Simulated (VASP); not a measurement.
Write the native input for VASP 6.6.1 that does the following.

```
Task                   : single point
Functional             : PBE
Potentials or basis    : VASP PAW PBE potentials, release 64 (La, N)
Cutoff                 : 600 eV
k mesh                 : 3 × 3 × 3
Occupations            : gaussian, width 0.2 eV
Spin                   : no spin polarisation
Dipole correction      : no
Further INCAR settings : ALGO = Normal; EDIFF = 1e-06; NBANDS = 44
```

The structure of La6N lies in POSCAR:

```
La6N
1.0
    6.0111854478      0.0000000000      0.0000000000
    0.0000000000      6.0111854478      0.0000000000
    0.0000000000      0.0000000000      6.0111854478
La N
6 1
Direct
    0.0000000000      0.5000000000      0.5000000000
    0.5000000000      0.0000000000      0.5000000000
    0.5000000000      0.5000000000      0.0000000000
    0.5000000000      0.0000000000      0.0000000000
    0.0000000000      0.5000000000      0.0000000000
    0.0000000000      0.0000000000      0.5000000000
    0.5000000000      0.5000000000      0.5000000000
```

The cell was generated, and may not be a known phase.

These files were run (other wordings do the same):

INCAR

```
PREC = Accurate
ENCUT = 600
EDIFF = 1E-6
ISMEAR = 0
SIGMA = 0.2
LREAL = False
LASPH = True
NELM = 200
ALGO = Normal
ISIF = 2
LWAVE = False
LCHARG = False
GGA = PE
NBANDS = 44
GGA_COMPAT = False
LMAXMIX = 6
```

KPOINTS

```
Automatic mesh
0
Gamma
  3 3 3
```

Potentials or basis: VASP PAW PBE potentials, release 64 (La, N).

Launch:

```sh
$ cat potpaw_PBE.64/La/POTCAR potpaw_PBE.64/N/POTCAR > POTCAR
$ mpirun -np 1 vasp_std > vasp.out
```

It gave:

```json
{"Pressure": "-0.2 GPa", "Band gap on the k mesh": "zero (an odd number of electrons rules out a gap without spin polarisation)"}
```

Caveat: spin-orbit coupling is left out, which moves the levels of the heavy elements.

It took 2.4 min on 1 thread of Intel Xeon 8481C (shared host), peak memory 0.34 GiB.
